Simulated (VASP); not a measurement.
**Co: single point with PBE**

The system is Co.

```
CELL_PARAMETERS angstrom
-1.40579 1.40579 1.40579
1.40579 -1.40579 1.40579
1.40579 1.40579 -1.40579
ATOMIC_POSITIONS crystal
Co 0.00000 0.00000 0.00000
```

This isn't the form of Co at room conditions, which is hcp.

```json
{
  "Program": "VASP 6.6.1",
  "Task": "single point",
  "Functional": "PBE",
  "Potentials or basis": "VASP PAW PBE potentials, release 64 (Co)",
  "Cutoff": "520 eV",
  "k mesh": "16 × 16 × 16",
  "Occupations": "fermi-dirac, width 0.08 eV",
  "Spin": "non-collinear spin, typed start, spin-orbit coupling",
  "Starting moments": "[[0.0, 0.0, 2.0]] μB"
}
```

```yaml
Pressure: -0.8 GPa
Net_moment: 1.74 μB per cell
Valence_electrons_inside_the_program's_atomic_spheres: Co 8.22
```

Moments on the atoms (μB; x, y, z):
```
Co  0.00 0.00 1.76
```

Run time: 4.2 min on 1 thread of Intel(R) Xeon(R) 6975P-C (Granite Rapids) (shared host), peak memory 0.29 GiB.
